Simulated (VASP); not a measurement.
# GaP (F-43m) in VASP: single point with PBE

Aim: the single point of GaP with PBE.

Program: VASP 6.6.1. These are calculated values, not measurements. Logs are shortened: lines on timing, memory, paths and dates and some standing lists are left out, and cuts for length are marked.

## Step 1: The cell of the first run

It takes space group F-43m (No. 216, cubic). The conventional cell has a = 5.505 Å, b = 5.505 Å, c = 5.505 Å, α = 90.00°, β = 90.00°, γ = 90.00°. Within 3.1 Å of Ga (site symmetry -43m) lie 4 P at 2.38 Å. P (site symmetry -43m) has 4 Ga at 2.38 Å within 3.1 Å.

## Step 2: Single point, PBE

File INCAR:

```
SYSTEM = GaP
PREC = Accurate
ENCUT = 500
EDIFF = 1E-6
ISMEAR = 0
SIGMA = 0.01
LREAL = .FALSE.
LASPH = .TRUE.
NELM = 120
ALGO = Normal
ISIF = 2
LWAVE = .FALSE.
LCHARG = .FALSE.
GGA = PE
NBANDS = 16
GGA_COMPAT = .FALSE.
```

File KPOINTS:

```
regular mesh
0
G
  8 8 8
  0 0 0
```

File POSCAR:

```
GaP
1.0
    0.0000000000      2.7525584859      2.7525584859
    2.7525584859      0.0000000000      2.7525584859
    2.7525584859      2.7525584859      0.0000000000
Ga P
1 1
Direct
    0.0000000000      0.0000000000      0.0000000000
    0.7500000000      0.7500000000      0.7500000000
```

Potentials or basis: VASP PAW PBE potentials, release 64 (Ga_d, P).

Command:

```
cat potpaw_PBE.64/Ga_d/POTCAR potpaw_PBE.64/P/POTCAR > POTCAR
mpirun -np 1 vasp_std > vasp.out
```

OUTCAR:

```text
SYSTEM = GaP
   PREC = Accurate
   ENCUT = 500
   EDIFF = 1E-6
   ISMEAR = 0
   LREAL = .FALSE.
   LASPH = .TRUE.
   NELM = 120
   ISIF = 2
   GGA = PE

 ion  position               nearest neighbor table
   1  0.000  0.000  0.000-   2 2.38   2 2.38   2 2.38   2 2.38
   2  0.750  0.750  0.750-   1 2.38   1 2.38   1 2.38   1 2.38

  LATTYP: Found a face centered cubic cell.
 ALAT       =     5.5051169718

  Lattice vectors:

 A1 = (   0.0000000000,   2.7525584859,   2.7525584859)
 A2 = (   2.7525584859,   0.0000000000,   2.7525584859)
 A3 = (   2.7525584859,   2.7525584859,   0.0000000000)

Analysis of symmetry for initial positions (statically):
=====================================================================
 Subroutine PRICEL returns:
 Original cell was already a primitive cell.

 Routine SETGRP: Setting up the symmetry group for a
 face centered cubic supercell.

 Subroutine GETGRP returns: Found 24 space group operations
 (whereof 24 operations were pure point group operations)
 out of a pool of 48 trial point group operations.

The static configuration has the point symmetry T_d .

Analysis of symmetry for dynamics (positions and initial velocities):
=====================================================================
 Subroutine PRICEL returns:
 Original cell was already a primitive cell.

 Routine SETGRP: Setting up the symmetry group for a
 face centered cubic supercell.

 Subroutine GETGRP returns: Found 24 space group operations
 (whereof 24 operations were pure point group operations)
 out of a pool of 48 trial point group operations.

The dynamic configuration has the point symmetry T_d .

 Subroutine INISYM returns: Found 24 space group operations
 (whereof 24 operations are pure point group operations),
 and found     1 'primitive' translations

----------------------------------------------------------------------------------------

                                     Primitive cell

  volume of cell :      41.7099

  direct lattice vectors                    reciprocal lattice vectors
     0.000000000  2.752558486  2.752558486    -0.181649183  0.181649183  0.181649183
     2.752558486  0.000000000  2.752558486     0.181649183 -0.181649183  0.181649183
     2.752558486  2.752558486  0.000000000     0.181649183  0.181649183 -0.181649183

  length of vectors
     3.892705542  3.892705542  3.892705542     0.314625614  0.314625614  0.314625614

  position of ions in fractional coordinates (direct lattice)
     0.000000000  0.000000000  0.000000000
     0.750000000  0.750000000  0.750000000

  ion indices of the primitive-cell ions
   primitive index   ion index
                 1           1
                 2           2

----------------------------------------------------------------------------------------

 KPOINTS: regular mesh

Automatic generation of k-mesh.
 Grid dimensions read from file:
 generate k-points for:    8    8    8

 Generating k-lattice:

  Cartesian coordinates                     Fractional coordinates (reciprocal lattice)
    -0.022706148  0.022706148  0.022706148     0.125000000  0.000000000  0.000000000
     0.022706148 -0.022706148  0.022706148     0.000000000  0.125000000  0.000000000
     0.022706148  0.022706148 -0.022706148     0.000000000  0.000000000  0.125000000

  Length of vectors
     0.039328202  0.039328202  0.039328202

  Shift w.r.t. Gamma in fractional coordinates (k-lattice)
     0.000000000  0.000000000  0.000000000

 Subroutine IBZKPT returns following result:
 ===========================================

 Found     29 irreducible k-points:

 Following reciprocal coordinates:
            Coordinates               Weight
  0.000000  0.000000  0.000000      1.000000
  0.125000  0.000000  0.000000      8.000000
  0.250000  0.000000  0.000000      8.000000
  0.375000  0.000000  0.000000      8.000000
  0.500000  0.000000  0.000000      4.000000
  0.125000  0.125000  0.000000      6.000000
[... 16 lines left out ...]
  0.500000  0.250000  0.125000     48.000000
 -0.375000  0.250000  0.125000     24.000000
 [... further k-points ...]
   k-points           NKPTS =     29   k-points in BZ     NKDIM =     29   number of bands    NBANDS=     16
   number of dos      NEDOS =    301   number of ions     NIONS =      2
   total plane-waves  NPLWV =  21952
   dimension x,y,z NGX =    28 NGY =   28 NGZ =   28
   dimension x,y,z NGXF=    56 NGYF=   56 NGZF=   56
   ions per type =               1   1
   NGX,Y,Z   is equivalent  to a cutoff of  11.96, 11.96, 11.96 a.u.
   NGXF,Y,Z  is equivalent  to a cutoff of  23.92, 23.92, 23.92 a.u.
 SYSTEM =  GaP
   PREC   = accura    normal or accurate (medium, high low for compatibility)
   ISTART =      0    job   : 0-new  1-cont  2-samecut
   ICHARG =      2    charge: 1-file 2-atom 10-const
   ISPIN  =      1    spin polarized calculation?
   LNONCOLLINEAR =      F non collinear calculations
   LSORBIT =      F    spin-orbit coupling
   LASPH  =      T    aspherical Exc in radial PAW
   ENCUT  =  500.0 eV  36.75 Ry    6.06 a.u.   7.10  7.10  7.10*2*pi/ulx,y,z
   NELM   =    120;   NELMIN=  2; NELMDL= -5     # of ELM steps
   EDIFF  = 0.1E-05   stopping-criterion for ELM
   LREAL  =      F    real-space projection
   EDIFFG = 0.1E-04   stopping-criterion for IOM
   NSW    =      0    number of steps for IOM
   IBRION =     -1    ionic relax: 0-MD 1-quasi-New 2-CG
   NFREE  =      0    steps in history (QN), initial steepest desc. (CG)
   ISIF   =      2    stress and relaxation
   ISYM   =      2    0-nonsym 1-usesym 2-fastsym
   POTIM  = 0.5000    time-step for ionic-motion
   TEBEG  =    0.0;   TEEND  =   0.0 temperature during run
   PSTRESS=    0.0 pullay stress
   NELECT =      18.0000    total number of electrons
   NUPDOWN=      -1.0000    fix difference up-down
   EMIN   =  10.00;   EMAX   =-10.00  energy-range for DOS
   EFERMI =   0.00;   METHOD = LEGACY
   ISMEAR =     0;   SIGMA  =   0.01  broadening in eV -4-tet -1-fermi 0-gaus
   EFERMI_NEDOS =   21; number of points for ismear=-14 and -15
   IALGO  =     38    algorithm
   IMIX   =      4    mixing-type and parameters
     AMIX     =   0.40;   BMIX     =  1.00
     AMIX_MAG =   1.60;   BMIX_MAG =  1.00
  volume/ion in A,a.u.               =      20.85       140.74
  Fermi-wavevector in a.u.,A,eV,Ry     =   1.237141  2.337857 20.823951  1.530517
  Thomas-Fermi vector in A             =   2.371720
   LORBIT       =      0    0 simple, 1 ext, 2 COOP (PROOUT), +10 PAW based schemes
   GGA     = PE    functional components
   LHFCALC =     F    Hartree Fock is set to
   AEXX    =    0.0000 exact exchange contribution
   IVDW    =     0    specifies the selected vdW correction
   LEPSILON=     F    determine dielectric tensor
   LRPA    =     F    only Hartree local field effects (RPA)
 non-spin polarized calculation
 Gauss-broadening in eV      SIGMA  =   0.01
  energy-cutoff  :      500.00
  volume of cell :       41.71
 maximum number of plane-waves:      1067
   NGX = 15   NGY = 15   NGZ = 15

 number of electron      18.0000010 magnetization

 Free energy of the ion-electron system (eV)
  ---------------------------------------------------
  ext. energy  EPLUGINS =         0.00000000
  ---------------------------------------------------
  free energy    TOTEN  =        -9.12545987 eV

  energy without entropy =       -9.12545987  energy(sigma->0) =       -9.12545987

 E-fermi :   4.4138     XC(G=0):  -9.6974

 val. band max:        4.3517781753   @ k =   0.0000   0.0000   0.0000
 cond. band min:       5.9316017227   @ k =   0.0000   0.0000   0.0000
 fundamental gap:      1.5798235473
 Fermi energy:         4.4138252653

 k-point     1 :       0.0000    0.0000    0.0000
  band No.  band energies     occupation
      1     -10.1519      2.00000
      2     -10.1519      2.00000
      3     -10.1519      2.00000
      4     -10.0610      2.00000
      5     -10.0610      2.00000
      6      -7.9190      2.00000
[... 8 lines left out ...]
     15      14.0974      0.00000
     16      14.0974      0.00000

 k-point     2 :       0.1250    0.0000    0.0000
  band No.  band energies     occupation
      1     -10.1637      2.00000
      2     -10.1477      2.00000
      3     -10.1477      2.00000
      4     -10.0611      2.00000
      5     -10.0611      2.00000
      6      -7.7246      2.00000
[... 8 lines left out ...]
     15      13.4915      0.00000
     16      13.9120      0.00000

 k-point     3 :       0.2500    0.0000    0.0000
  band No.  band energies     occupation
      1     -10.1901      2.00000
      2     -10.1386      2.00000
      3     -10.1386      2.00000
      4     -10.0599      2.00000
      5     -10.0599      2.00000
      6      -7.1740      2.00000
[... 8 lines left out ...]
     15      13.3075      0.00000
     16      14.1984      0.00000

 k-point     4 :       0.3750    0.0000    0.0000
  band No.  band energies     occupation
      1     -10.2144      2.00000
      2     -10.1316      2.00000
      3     -10.1316      2.00000
      4     -10.0565      2.00000
      5     -10.0565      2.00000
      6      -6.4107      2.00000
[... 8 lines left out ...]
     15      14.4634      0.00000
     16      14.4634      0.00000
[... 324 lines left out ...]
 k-point    22 :       0.3750    0.2500    0.1250
  band No.  band energies     occupation
      1     -10.2114      2.00000
      2     -10.1277      2.00000
      3     -10.1242      2.00000
      4     -10.0705      2.00000
      5     -10.0528      2.00000
      6      -6.7050      2.00000
[... 8 lines left out ...]
     15      15.3552      0.00000
     16      16.5826      0.00000

 k-point    23 :       0.5000    0.2500    0.1250
  band No.  band energies     occupation
      1     -10.2253      2.00000
      2     -10.1243      2.00000
      3     -10.1159      2.00000
      4     -10.0686      2.00000
      5     -10.0529      2.00000
      6      -5.9874      2.00000
[... 8 lines left out ...]
     15      15.7332      0.00000
     16      17.0505      0.00000

 k-point    24 :      -0.3750    0.2500    0.1250
  band No.  band energies     occupation
      1     -10.2305      2.00000
      2     -10.1238      2.00000
      3     -10.1130      2.00000
      4     -10.0654      2.00000
      5     -10.0544      2.00000
      6      -5.5609      2.00000
[... 8 lines left out ...]
     15      16.2467      0.00000
     16      16.6887      0.00000

 [... further k-points ...]
[... 5 lines left out ...]
  --------------------------------------------------------------------------------------
  -------------------------------------------------------------------------------------
  Total       -0.0099149     -0.0099149     -0.0099149     -0.0000000      0.0000000     -0.0000000
  in kB       -0.3808539     -0.3808539     -0.3808539     -0.0000000      0.0000000     -0.0000000
  external PRESSURE =      -0.3808539 kB  Pullay stress =       0.0000000 kB

 VOLUME and BASIS-vectors are now :
 -----------------------------------------------------------------------------
  energy-cutoff  :      500.00
  volume of cell :       41.71
      direct lattice vectors                 reciprocal lattice vectors
     0.000000000  2.752558486  2.752558486    -0.181649183  0.181649183  0.181649183
     2.752558486  0.000000000  2.752558486     0.181649183 -0.181649183  0.181649183
     2.752558486  2.752558486  0.000000000     0.181649183  0.181649183 -0.181649183

 POSITION                                       TOTAL-FORCE (eV/Angst)
 -----------------------------------------------------------------------------------
      0.00000      0.00000      0.00000         0.000000      0.000000      0.000000
      4.12884      4.12884      4.12884        -0.000000     -0.000000     -0.000000
 -----------------------------------------------------------------------------------
    total drift:                               -0.000001     -0.000001     -0.000001

  FREE ENERGIE OF THE ION-ELECTRON SYSTEM (eV)
  ---------------------------------------------------
  free  energy   TOTEN  =        -9.1254598694 eV

  energy  without entropy=       -9.1254598694  energy(sigma->0) =       -9.12545987
```

Wall time 10 s (1 thread of Intel Xeon Platinum 8488C (Sapphire Rapids), shared host); peak memory 0.15 GiB.

Results:

```
Free energy            : -9.1255 eV
Pressure               : 0.0 GPa
Band gap on the k mesh : 1.58 eV
```
